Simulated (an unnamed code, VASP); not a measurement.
# BiTe3As in VASP and in the unnamed code

```
Bi As Te
1.0
     2.10828    1.21721   10.19593
    -2.10828    1.21721   10.19593
     0.00000   -2.43443   10.19593
Bi As Te
1 1 3
Cartesian
  0.0000 0.0000 12.1151
  0.0000 0.0000 18.4092
  0.0000 0.0000 6.7163
  0.0000 0.0000 24.1326
  0.0000 0.0000 -0.1977
```

Alike in both runs: task single point; functional r2SCAN; k mesh 8 × 8 × 8; no spin polarisation.

|  | VASP | unnamed code |
| --- | --- | --- |
| version | VASP 6.6.1 | unnamed code |
| potentials or method | VASP PAW PBE potentials, release 64 (Bi_d, As, Te) | plane waves, PAW |
| plane-wave cutoff (eV) | 520 | 500 |
| occupations | gaussian, width 0.01 eV | fixed |
| valence electrons in the cell | 38 | 78 |

```tsv
	VASP	unnamed code	unnamed code less VASP
gap on the k mesh at the Fermi level (eV)	0.55	0.56	+0.009
pressure (GPa)	0.9	0.9	+0.01
rms of the force components (eV/Å)	0.019	0.024	+0.0046
```

VASP's potentials were made for PBE, not for r2SCAN. Atom by atom the forces differ by 0.008 eV/Å (rms over components). VASP's potentials hold 38 valence electrons a cell and the unnamed code's 78, so a difference there can come from the potentials and not from the codes.

Spin-orbit coupling is off throughout.

Cost of the runs:

|  | VASP | unnamed code |
| --- | --- | --- |
| wall time | not given | 28 s |
| run on | 1 core | 4 threads |
| processor | Intel Xeon 6975P-C (Granite Rapids) | Arm Neoverse V2 |
| launch command | `mpirun -np 1 vasp_std > vasp.out` | `dft run input.yaml --threads 4 --pin off --max-ram 6451MiB --backend cpu --events-out ev --progress --plain --runs-dir out` |

Each time is that of a single run on a shared host, so it is rough. A run may also have computed things that aren't shown. The unnamed code was a development build.
